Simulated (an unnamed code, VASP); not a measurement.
## One calculation of GaAs, two programs

File INCAR:

```
SYSTEM = GaAs
PREC = Accurate
ENCUT = 520
EDIFF = 1E-6
ISMEAR = 0
SIGMA = 0.15
LREAL = .False.
LASPH = .True.
NELM = 60
ALGO = Normal
ISIF = 2
LWAVE = .False.
LCHARG = .True.
GGA = PE
LELF = .True.
LVHAR = .True.
NBANDS = 16
```

The input KPOINTS:

```
regular mesh
0
Gamma
  22 12 22
  0 0 0
```

The input POSCAR:

```
GaAs
1.0
    2.6990449059      0.0000000000      0.0000000000
    0.0000000000      5.4493498115      0.0000000000
    0.0000000000      0.0000000000      2.8472916437
Ga As
1 1
Direct
    0.0000000000      0.5000000000      0.8247705927
    0.0000000000      0.0000000000      0.8252294073
```

Input for the unnamed code:

```yaml
crystal:
  lattice:
    - [2.6990449059, 0.0, 0.0]
    - [0.0, 5.4493498115, 0.0]
    - [0.0, 0.0, 2.8472916437]
  atoms:
    - { symbol: Ga, position: [0.0, 0.5, 0.8247705927] }
    - { symbol: As, position: [0.0, 0.0, 0.8252294073] }
basis:
  ecutwfc: 420
kpoints:
  mp_grid: { grid: [22, 12, 22] }
hamiltonian:
  xc: pbe
scf:
  occupations: { method: gaussian, width: 0.15 }
output:
  forces: true
  stress: true
  eigenvalues: true
```

Change from the starting cell: strain +0.0375 x Voigt [0, 0, 1, 0, 0, 0], atoms carried along.

Alike in both runs: task single point; functional PBE; k mesh 22 × 12 × 22; occupations gaussian, width 0.15 eV; no spin polarisation.

```csv
,VASP,unnamed code
version,VASP 6.6.1,unnamed code
potentials or method,"VASP PAW PBE potentials, release 64 (Ga_d, As), cutoff 520 eV","scalar-relativistic, plane waves, PAW"
valence electrons in the cell,18,28
```

The unnamed code gave:

- gap on the k mesh at the Fermi level (eV): none
- pressure (GPa): -1.9
- traceless stress, the component that is largest in VASP (GPa): -4.11

Question: Which values does VASP return?

Answer: gap on the k mesh at the Fermi level (eV): none; pressure (GPa): -1.8; traceless stress, the component that is largest in VASP (GPa): -4.15.

A gap of «none» marks a metal or a gap that the smearing closes. VASP's potentials hold 18 valence electrons a cell and the unnamed code's 28, so a difference there can come from the potentials and not from the codes.

How long it took:

- unnamed code: 23 s of wall time on 1 thread of an AMD EPYC 9R45 (Zen 5), started by `dft run input.yaml --threads 1 --pin off --max-ram 2560MiB --backend cpu --events-out ev --progress --plain --runs-dir out`.

Each run was timed once on a host shared with other jobs, which can slow it. A time includes anything else that the run computed. The unnamed code was a development build. These times show the scale of the cost.
